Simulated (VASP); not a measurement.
# MgSe (Fm-3m) in VASP: settings compared

Aim: see how the results for MgSe move with the level of theory and the settings. Levels: PBE, LDA, r2SCAN. Tasks: single point.

All numbers are computed with VASP 6.6.1; they aren't measurements. Logs are shortened: lines on timing, memory, paths and dates and some standing lists are left out, and cuts for length are marked.

**1. The cell of the first run**

It takes space group Fm-3m (No. 225, cubic). The conventional cell has a = 5.473 Å, b = 5.473 Å, c = 5.473 Å, α = 90.00°, β = 90.00°, γ = 90.00°. Mg (site symmetry m-3m) has 6 Se at 2.74 Å within 3.6 Å. Within 3.6 Å of Se (site symmetry m-3m) lie 6 Mg at 2.74 Å.

**2. Single point, PBE**

INCAR reads:

```
PREC     = Accurate       # precision mode
ENCUT    = 600            # plane-wave cutoff, eV
EDIFF    = 1E-6           # SCF threshold, eV
ISMEAR   = 0              # smearing method
SIGMA    = 0.01           # smearing width, eV
LREAL    = False          # projectors in reciprocal space
LASPH    = True           # aspherical terms in the spheres
NELM     = 120            # most SCF steps
ALGO     = Normal         # electronic algorithm
ISIF     = 2              # what is computed and relaxed
LWAVE    = False          # write WAVECAR
LCHARG   = False          # write CHGCAR
GGA      = PE             # functional
NBANDS   = 11             # bands
GGA_COMPAT= False
```

KPOINTS reads:

```
Automatic mesh
0
Gamma
  4 4 4
```

POSCAR reads:

```
MgSe
1.0
    0.0000000000      2.7362756103      2.7362756103
    2.7362756103      0.0000000000      2.7362756103
    2.7362756103      2.7362756103      0.0000000000
Mg Se
1 1
Direct
    0.0000000000      0.0000000000      0.0000000000
    0.5000000000      0.5000000000      0.5000000000
```

Potentials or basis: VASP PAW PBE potentials, release 64 (Mg, Se).

Started as:

```bash
$ cat potpaw_PBE.64/Mg/POTCAR potpaw_PBE.64/Se/POTCAR > POTCAR
$ mpirun -np 1 vasp_std > vasp.out
```

OUTCAR:

```text
PREC = Accurate
   ENCUT = 600
   EDIFF = 1E-6
   ISMEAR = 0
   LREAL = False
   LASPH = True
   NELM = 120
   ISIF = 2
   GGA = PE

 ion  position               nearest neighbor table
   1  0.000  0.000  0.000-   2 2.74   2 2.74   2 2.74   2 2.74   2 2.74   2 2.74
   2  0.500  0.500  0.500-   1 2.74   1 2.74   1 2.74   1 2.74   1 2.74   1 2.74

  LATTYP: Found a face centered cubic cell.
 ALAT       =     5.4725512206

  Lattice vectors:

 A1 = (   0.0000000000,   2.7362756103,   2.7362756103)
 A2 = (   2.7362756103,   0.0000000000,   2.7362756103)
 A3 = (   2.7362756103,   2.7362756103,   0.0000000000)

Analysis of symmetry for initial positions (statically):
=====================================================================
 Subroutine PRICEL returns:
 Original cell was already a primitive cell.

 Routine SETGRP: Setting up the symmetry group for a
 face centered cubic supercell.

 Subroutine GETGRP returns: Found 48 space group operations
 (whereof 48 operations were pure point group operations)
 out of a pool of 48 trial point group operations.

The static configuration has the point symmetry O_h .

Analysis of symmetry for dynamics (positions and initial velocities):
=====================================================================
 Subroutine PRICEL returns:
 Original cell was already a primitive cell.

 Routine SETGRP: Setting up the symmetry group for a
 face centered cubic supercell.

 Subroutine GETGRP returns: Found 48 space group operations
 (whereof 48 operations were pure point group operations)
 out of a pool of 48 trial point group operations.

The dynamic configuration has the point symmetry O_h .

 Subroutine INISYM returns: Found 48 space group operations
 (whereof 48 operations are pure point group operations),
 and found     1 'primitive' translations

----------------------------------------------------------------------------------------

                                     Primitive cell

  volume of cell :      40.9741

  direct lattice vectors                    reciprocal lattice vectors
     0.000000000  2.736275610  2.736275610    -0.182730131  0.182730131  0.182730131
     2.736275610  0.000000000  2.736275610     0.182730131 -0.182730131  0.182730131
     2.736275610  2.736275610  0.000000000     0.182730131  0.182730131 -0.182730131

  length of vectors
     3.869678078  3.869678078  3.869678078     0.316497871  0.316497871  0.316497871

  position of ions in fractional coordinates (direct lattice)
     0.000000000  0.000000000  0.000000000
     0.500000000  0.500000000  0.500000000

  ion indices of the primitive-cell ions
   primitive index   ion index
                 1           1
                 2           2

----------------------------------------------------------------------------------------

 KPOINTS: Automatic mesh

Automatic generation of k-mesh.
 Grid dimensions read from file:
 generate k-points for:    4    4    4

 Generating k-lattice:

  Cartesian coordinates                     Fractional coordinates (reciprocal lattice)
    -0.045682533  0.045682533  0.045682533     0.250000000  0.000000000  0.000000000
     0.045682533 -0.045682533  0.045682533     0.000000000  0.250000000  0.000000000
     0.045682533  0.045682533 -0.045682533     0.000000000  0.000000000  0.250000000

  Length of vectors
     0.079124468  0.079124468  0.079124468

  Shift w.r.t. Gamma in fractional coordinates (k-lattice)
     0.000000000  0.000000000  0.000000000

 Subroutine IBZKPT returns following result:
 ===========================================

 Found      8 irreducible k-points:

 Following reciprocal coordinates:
            Coordinates               Weight
  0.000000  0.000000  0.000000      1.000000
  0.250000  0.000000  0.000000      8.000000
  0.500000  0.000000  0.000000      4.000000
  0.250000  0.250000  0.000000      6.000000
  0.500000  0.250000  0.000000     24.000000
 -0.250000  0.250000  0.000000     12.000000
  0.500000  0.500000  0.000000      3.000000
 -0.250000  0.500000  0.250000      6.000000
   k-points           NKPTS =      8   k-points in BZ     NKDIM =      8   number of bands    NBANDS=     11
   number of dos      NEDOS =    301   number of ions     NIONS =      2
   total plane-waves  NPLWV =  32768
   dimension x,y,z NGX =    32 NGY =   32 NGZ =   32
   dimension x,y,z NGXF=    64 NGYF=   64 NGZF=   64
   ions per type =               1   1
   NGX,Y,Z   is equivalent  to a cutoff of  13.75, 13.75, 13.75 a.u.
   NGXF,Y,Z  is equivalent  to a cutoff of  27.50, 27.50, 27.50 a.u.
 SYSTEM =  unknown system
   PREC   = accura    normal or accurate (medium, high low for compatibility)
   ISTART =      0    job   : 0-new  1-cont  2-samecut
   ICHARG =      2    charge: 1-file 2-atom 10-const
   ISPIN  =      1    spin polarized calculation?
   LNONCOLLINEAR =      F non collinear calculations
   LSORBIT =      F    spin-orbit coupling
   LASPH  =      T    aspherical Exc in radial PAW
   ENCUT  =  600.0 eV  44.10 Ry    6.64 a.u.   7.73  7.73  7.73*2*pi/ulx,y,z
   NELM   =    120;   NELMIN=  2; NELMDL= -5     # of ELM steps
   EDIFF  = 0.1E-05   stopping-criterion for ELM
   LREAL  =      F    real-space projection
   EDIFFG = 0.1E-04   stopping-criterion for IOM
   NSW    =      0    number of steps for IOM
   IBRION =     -1    ionic relax: 0-MD 1-quasi-New 2-CG
   NFREE  =      0    steps in history (QN), initial steepest desc. (CG)
   ISIF   =      2    stress and relaxation
   ISYM   =      2    0-nonsym 1-usesym 2-fastsym
   POTIM  = 0.5000    time-step for ionic-motion
   TEBEG  =    0.0;   TEEND  =   0.0 temperature during run
   PSTRESS=    0.0 pullay stress
   NELECT =       8.0000    total number of electrons
   NUPDOWN=      -1.0000    fix difference up-down
   EMIN   =  10.00;   EMAX   =-10.00  energy-range for DOS
   EFERMI =   0.00;   METHOD = LEGACY
   ISMEAR =     0;   SIGMA  =   0.01  broadening in eV -4-tet -1-fermi 0-gaus
   EFERMI_NEDOS =   21; number of points for ismear=-14 and -15
   IALGO  =     38    algorithm
   IMIX   =      4    mixing-type and parameters
     AMIX     =   0.40;   BMIX     =  1.00
     AMIX_MAG =   1.60;   BMIX_MAG =  1.00
  volume/ion in A,a.u.               =      20.49       138.25
  Fermi-wavevector in a.u.,A,eV,Ry     =   0.949733  1.794736 12.272364  0.901993
  Thomas-Fermi vector in A             =   2.078044
   LORBIT       =      0    0 simple, 1 ext, 2 COOP (PROOUT), +10 PAW based schemes
   GGA     = PE    functional components
   LHFCALC =     F    Hartree Fock is set to
   AEXX    =    0.0000 exact exchange contribution
   IVDW    =     0    specifies the selected vdW correction
   LEPSILON=     F    determine dielectric tensor
   LRPA    =     F    only Hartree local field effects (RPA)
 non-spin polarized calculation
 Gauss-broadening in eV      SIGMA  =   0.01
  energy-cutoff  :      600.00
  volume of cell :       40.97
 maximum number of plane-waves:      1384
 NGX is ok and might be reduce to    32
   NGX = 15   NGY = 15   NGZ = 15

 number of electron       8.0000000 magnetization

 Free energy of the ion-electron system (eV)
  ---------------------------------------------------
  ext. energy  EPLUGINS =         0.00000000
  ---------------------------------------------------
  free energy    TOTEN  =        -7.41867010 eV

  energy without entropy =       -7.41867010  energy(sigma->0) =       -7.41867010

 E-fermi :   3.2143     XC(G=0):  -9.4309

 val. band max:        3.1630432271   @ k =   0.0000   0.0000   0.0000
 cond. band min:       4.9123159767   @ k =   0.5000   0.5000   0.0000
 fundamental gap:      1.7492727496
 Fermi energy:         3.2142833254

 k-point     1 :       0.0000    0.0000    0.0000
  band No.  band energies     occupation
      1      -9.7129      2.00000
      2       3.1630      2.00000
      3       3.1630      2.00000
      4       3.1630      2.00000
      5       5.6663      0.00000
      6      10.5553      0.00000
      7      10.5553      0.00000
      8      10.5553      0.00000
      9      13.0879      0.00000
     10      13.0879      0.00000
     11      14.1081      0.00000

 k-point     2 :       0.2500    0.0000    0.0000
  band No.  band energies     occupation
      1      -9.2325      2.00000
      2       0.1681      2.00000
      3       2.8502      2.00000
      4       2.8502      2.00000
      5       7.2296      0.00000
      6      10.1895      0.00000
      7      10.1895      0.00000
      8      10.8576      0.00000
      9      12.6974      0.00000
     10      12.6974      0.00000
     11      13.0801      0.00000

 k-point     3 :       0.5000    0.0000    0.0000
  band No.  band energies     occupation
      1      -8.6134      2.00000
      2      -1.7405      2.00000
      3       2.5922      2.00000
      4       2.5922      2.00000
      5       6.9572      0.00000
      6       9.2176      0.00000
      7       9.2176      0.00000
      8      11.6694      0.00000
      9      14.5208      0.00000
     10      16.9670      0.00000
     11      16.9670      0.00000

 k-point     4 :       0.2500    0.2500    0.0000
  band No.  band energies     occupation
      1      -9.0811      2.00000
      2       0.4406      2.00000
      3       2.1354      2.00000
      4       2.1354      2.00000
      5       7.1541      0.00000
      6       8.2772      0.00000
      7      10.5065      0.00000
      8      12.6978      0.00000
      9      12.6978      0.00000
     10      14.0801      0.00000
     11      16.4650      0.00000

 k-point     5 :       0.5000    0.2500    0.0000
  band No.  band energies     occupation
      1      -8.4704      2.00000
      2      -0.9686      2.00000
      3       0.8822      2.00000
      4       1.9106      2.00000
      5       6.6467      0.00000
      6       9.4250      0.00000
      7      11.2310      0.00000
      8      11.3333      0.00000
      9      14.5957      0.00000
     10      16.8714      0.00000
     11      17.2395      0.00000

 k-point     6 :      -0.2500    0.2500    0.0000
  band No.  band energies     occupation
      1      -8.6679      2.00000
      2      -0.6817      2.00000
      3       0.7682      2.00000
      4       2.5440      2.00000
      5       7.9271      0.00000
      6       9.8872      0.00000
      7      10.1875      0.00000
      8      10.6914      0.00000
      9      12.9661      0.00000
     10      15.8451      0.00000
     11      16.2715      0.00000

 k-point     7 :       0.5000    0.5000    0.0000
  band No.  band energies     occupation
      1      -8.2979      2.00000
      2      -1.0524      2.00000
      3       1.3977      2.00000
      4       1.3977      2.00000
      5       4.9123      0.00000
      6       7.1349      0.00000
      7      14.7962      0.00000
      8      15.2182      0.00000
      9      15.2182      0.00000
     10      15.7210      0.00000
     11      18.9823      0.00000

 k-point     8 :      -0.2500    0.5000    0.2500
  band No.  band energies     occupation
      1      -8.2639      2.00000
      2      -0.1160      2.00000
      3      -0.1160      2.00000
      4       0.6300      2.00000
      5       7.6348      0.00000
      6      10.0726      0.00000
      7      10.7019      0.00000
      8      10.7019      0.00000
      9      16.1566      0.00000
     10      16.1566      0.00000
     11      17.8260      0.00000

------------------------ aborting loop because EDIFF is reached ----------------------------------------

  FORCE on cell =-STRESS in cart. coord.  units (eV):
  Direction    XX          YY          ZZ          XY          YZ          ZX
  --------------------------------------------------------------------------------------
  -------------------------------------------------------------------------------------
  Total        0.3895731      0.3895731      0.3895731      0.0000000      0.0000000      0.0000000
  in kB       15.2331607     15.2331607     15.2331607      0.0000000      0.0000000      0.0000000
  external PRESSURE =      15.2331607 kB  Pullay stress =       0.0000000 kB

 VOLUME and BASIS-vectors are now :
 -----------------------------------------------------------------------------
  energy-cutoff  :      600.00
  volume of cell :       40.97
      direct lattice vectors                 reciprocal lattice vectors
     0.000000000  2.736275610  2.736275610    -0.182730131  0.182730131  0.182730131
     2.736275610  0.000000000  2.736275610     0.182730131 -0.182730131  0.182730131
     2.736275610  2.736275610  0.000000000     0.182730131  0.182730131 -0.182730131

 POSITION                                       TOTAL-FORCE (eV/Angst)
 -----------------------------------------------------------------------------------
      0.00000      0.00000      0.00000         0.000000      0.000000     -0.000000
      2.73628      2.73628      2.73628        -0.000000     -0.000000      0.000000
 -----------------------------------------------------------------------------------
    total drift:                               -0.000000     -0.000000      0.000000

  FREE ENERGIE OF THE ION-ELECTRON SYSTEM (eV)
  ---------------------------------------------------
  free  energy   TOTEN  =        -7.4186700993 eV

  energy  without entropy=       -7.4186700993  energy(sigma->0) =       -7.41867010
```

It took 10 s on 1 thread of AMD EPYC 7R13, shared host; peak memory 0.14 GiB.

Results:

| Quantity | Value |
| --- | --- |
| Free energy | -7.4187 eV |
| Pressure | 1.5 GPa |
| Band gap on the k mesh | 1.75 eV, indirect (least direct gap 2.50 eV) |

Caveat: the k points lie up to 0.50 Å⁻¹ apart.

**3. Single point, LDA**

INCAR reads:

```
PREC     = Accurate       # precision mode
ENCUT    = 600            # plane-wave cutoff, eV
EDIFF    = 1E-6           # SCF threshold, eV
ISMEAR   = 0              # smearing method
SIGMA    = 0.01           # smearing width, eV
LREAL    = F              # projectors in reciprocal space
LASPH    = T              # aspherical terms in the spheres
NELM     = 120            # most SCF steps
ALGO     = Normal         # electronic algorithm
ISIF     = 2              # what is computed and relaxed
LWAVE    = F              # write WAVECAR
LCHARG   = T              # write CHGCAR
LELF     = T              # ELF
LVHAR    = T            
NBANDS   = 11             # bands
GGA_COMPAT= F
```

KPOINTS is that of step 2.

POSCAR is that of step 2.

Potentials or basis: VASP PAW LDA potentials, release 64 (Mg, Se).

Started as:

```bash
$ cat potpaw_LDA.64/Mg/POTCAR potpaw_LDA.64/Se/POTCAR > POTCAR
$ mpirun -np 1 vasp_std > vasp.out
```

It took 11 s on 1 thread of AMD EPYC 7R13, shared host; peak memory 0.12 GiB.

Results (log left out):

| Quantity | Value |
| --- | --- |
| Free energy | -8.5074 eV |
| Pressure | -2.7 GPa |
| Band gap on the k mesh | 1.59 eV, indirect (least direct gap 2.30 eV) |

Levels at points of the mesh, in eV from the valence-band top:
```
           k point  band 2  band 3  band 4  band 5  band 6  band 7
(0.00, 0.00, 0.00)    0.00    0.00    0.00    2.30    7.33    7.33
(0.50, 0.00, 0.00)   -4.95   -0.57   -0.57    3.66    5.95    5.95
(0.50, 0.50, 0.00)   -4.24   -1.78   -1.78    1.59    3.89   11.46
```

Caveat: the k points lie up to 0.50 Å⁻¹ apart. A k mesh can miss the band edges.

**4. Single point, r2SCAN**

POSCAR is that of step 3.

INCAR.step1 reads:

```
SYSTEM = MgSe
ALGO = Normal
EDIFF = 1E-5
ENCUT = 660
GGA = PE
GGA_COMPAT = .FALSE.
ISMEAR = 0
LASPH = .TRUE.
LCHARG = .FALSE.
LREAL = .FALSE.
LWAVE = .TRUE.
NBANDS = 11
NELM = 120
PREC = Accurate
SIGMA = 0.01
```

INCAR.step2 reads:

```
SYSTEM = MgSe
ALGO = Normal
EDIFF = 1E-6
ENCUT = 660
GGA_COMPAT = .FALSE.
ISIF = 2
ISMEAR = 0
ISTART = 1
LASPH = .TRUE.
LCHARG = .FALSE.
LMIXTAU = .TRUE.
LREAL = .FALSE.
LWAVE = .FALSE.
METAGGA = R2SCAN
NBANDS = 11
NELM = 120
PREC = Accurate
SIGMA = 0.01
```

KPOINTS reads:

```
k-points
0
G
  4 4 4
  0 0 0
```

Potentials or basis: VASP PAW PBE potentials, release 64 (Mg, Se).

Started as:

```bash
$ cat potpaw_PBE.64/Mg/POTCAR potpaw_PBE.64/Se/POTCAR > POTCAR
$ cp INCAR.step1 INCAR
$ mpirun -np 1 vasp_std > vasp.out
$ cp INCAR.step2 INCAR
$ mpirun -np 1 vasp_std > vasp.out
```

Run time: 57 s. Hardware: 1 thread of AMD EPYC 7R13, shared host; peak memory 0.15 GiB.

Results (log left out):

```yaml
Free_energy: -21.3261 eV
Pressure: 0.1 GPa
Band_gap_on_the_k_mesh: 2.42 eV, indirect (least direct gap 3.40 eV)
```

Levels at points of the mesh, in eV from the valence-band top:
```
           k point  band 2  band 3  band 4  band 5  band 6  band 7
(0.00, 0.00, 0.00)    0.00    0.00    0.00    3.40    8.02    8.02
(0.50, 0.00, 0.00)   -4.92   -0.60   -0.60    4.50    6.68    6.68
(0.50, 0.50, 0.00)   -4.26   -1.79   -1.79    2.42    4.55   12.73
```

Caveat: the k points lie up to 0.50 Å⁻¹ apart; the PAW data sets were made with another functional, which shifts forces and pressure a little.

**5. Single point, PBE**

INCAR reads:

```
SYSTEM = MgSe
  ALGO = Normal
  EDIFF = 1E-6
  ENCUT = 600
  GGA = PE
  GGA_COMPAT = .False.
  ISIF = 2
  ISMEAR = 0
  LASPH = .True.
  LCHARG = .False.
  LREAL = .False.
  LWAVE = .False.
  NBANDS = 11
  NELM = 120
  PREC = Accurate
  SIGMA = 0.01
```

KPOINTS reads:

```
k-points
0
Gamma
  8 8 8
  0 0 0
```

POSCAR is that of step 4.

Started as:

```bash
$ cat potpaw_PBE.64/Mg/POTCAR potpaw_PBE.64/Se/POTCAR > POTCAR
$ mpirun -np 1 vasp_std > vasp.out
```

It took 28 s on 1 thread of AMD EPYC 7R13, shared host; peak memory 0.15 GiB.

The run converged. Its results:

| Item | Value |
| --- | --- |
| Free energy | -7.4880 eV |
| Pressure | 1.1 GPa |
| Band gap on the k mesh | 1.78 eV, indirect (least direct gap 2.52 eV) |

Levels at points of the mesh, in eV from the valence-band top:
```tsv
k point	band 1	band 2	band 3	band 4	band 5	band 6	band 7	band 8	band 9
(0.00, 0.00, 0.00)	-12.88	0.00	0.00	0.00	2.52	7.42	7.42	7.42	9.95
(0.50, 0.00, 0.00)	-11.79	-4.89	-0.57	-0.57	3.81	6.08	6.08	8.54	11.36
(0.50, 0.50, 0.00)	-11.47	-4.20	-1.76	-1.76	1.78	3.99	11.63	12.07	12.07
```

A k mesh can miss the band edges.

**6. Summary**

```csv
level,potentials or basis,k mesh,cutoff (eV),gap on the mesh (eV),pressure (GPa)
PBE,"VASP PAW PBE potentials, release 64 (Mg, Se)",4 × 4 × 4,600,1.75,1.5
LDA,"VASP PAW LDA potentials, release 64 (Mg, Se)",4 × 4 × 4,600,1.59,-2.7
r2SCAN,"VASP PAW PBE potentials, release 64 (Mg, Se)",4 × 4 × 4,660,2.42,0.1
PBE,"VASP PAW PBE potentials, release 64 (Mg, Se)",8 × 8 × 8,600,1.78,1.1
```

Alike in all rows: task single point; no spin polarisation; cell as given; smearing gaussian 0.01 eV.

Caveats: some runs use coarse meshes; the PAW data sets were made with another functional, which shifts forces and pressure a little (some runs).

Total energies depend on the potentials used, so only differences within one code and one set of settings carry meaning.
